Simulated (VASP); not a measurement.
A run of VASP 6.6.1 is set up as follows.

INCAR

```
SYSTEM = Hf8O15
PREC = Accurate
ENCUT = 520
EDIFF = 1E-6
ISMEAR = -1
SIGMA = 0.01
LREAL = .False.
LASPH = .True.
NELM = 120
ALGO = Normal
ISIF = 2
LWAVE = .False.
LCHARG = .False.
GGA = PE
NBANDS = 102
GGA_COMPAT = .False.
```

The input KPOINTS:

```
Automatic mesh
0
Gamma
  1 1 1
  0.25 0.25 0.25
```

The input POSCAR:

```
Hf8O15
1.0
   -3.6047748000      3.6047748000      5.2647067900
    3.6047748000     -3.6047748000      5.2647067900
    3.6047748000      3.6047748000     -5.2647067900
Hf O
8 15
Direct
   -0.0068826432     -0.0354424382      0.5040255350
    0.0299369341      0.4868264866     -0.0189158787
    0.5203665587     -0.0129194106     -0.0201519878
    0.5058499447      0.4685094184      0.5108597784
   -0.0087064517     -0.0411191016     -0.0153478338
    0.0418103161      0.5009650706      0.5111320700
    0.5307146313     -0.0002740087      0.5131907628
    0.4945190468      0.4452341054     -0.0246411159
    0.1211102339      0.3177763676      0.7110026030
    0.0226450343      0.8207808016      0.2003908543
    0.4961949936      0.3153665432      0.1772734365
    0.5975331294     -0.1737129725      0.7012453430
    0.3646117311      0.6779660083      0.1791023761
    0.8662378430      0.1733764775      0.1866966169
    0.8842852851      0.5983224086      0.7121109083
    0.1744517789      0.4853280403      0.3049511558
    0.1716929190      0.8840153784      0.7788990277
    0.6711010854      0.3839398308      0.7844102381
    0.6761569500      1.0085472841      0.3217809670
    0.3121408145      0.1334484774      0.3136733457
    0.3987675758      0.6092283641      0.7812841981
    0.8941708814      0.1063962648      0.7812268107
    0.8162795491      0.6266999917      0.3096804793
```

Potentials or basis: VASP PAW PBE potentials, release 64 (Hf_pv, O).

Command:

```sh
$ cat potpaw_PBE.64/Hf_pv/POTCAR potpaw_PBE.64/O/POTCAR > POTCAR
$ mpirun -np 1 vasp_std > vasp.out
```

Estimate the largest force.

0.143 eV/Å.

Predict the pressure.

-4.8 GPa.

Forces on the atoms (eV/Å):
```
Hf   0.028 -0.067 -0.120
Hf   0.035 -0.010  0.060
Hf   0.029  0.055 -0.017
Hf   0.007 -0.032 -0.057
Hf   0.036 -0.010 -0.028
Hf   0.020 -0.040  0.058
Hf  -0.098 -0.001  0.105
Hf   0.127 -0.003  0.009
O    0.001  0.035 -0.026
O   -0.013 -0.003  0.001
O   -0.012  0.016  0.012
O    0.029  0.011 -0.016
O    0.011 -0.005 -0.037
O   -0.008  0.011  0.011
O    0.006  0.044  0.012
O    0.001  0.009 -0.011
O   -0.047  0.009  0.036
O   -0.024 -0.008  0.005
O   -0.015  0.007 -0.013
O   -0.010 -0.006  0.019
O   -0.041 -0.025 -0.009
O   -0.045  0.001 -0.017
O   -0.017  0.010  0.024
```

Caveat: the k points lie up to 1.06 Å⁻¹ apart, too coarse for converged energies, forces and pressures.

Timing: the PBE single point behind this (23 atoms in its input) needed 72 s on one MPI rank of Intel Xeon 8481C. The host was shared with other jobs, which can slow a run.
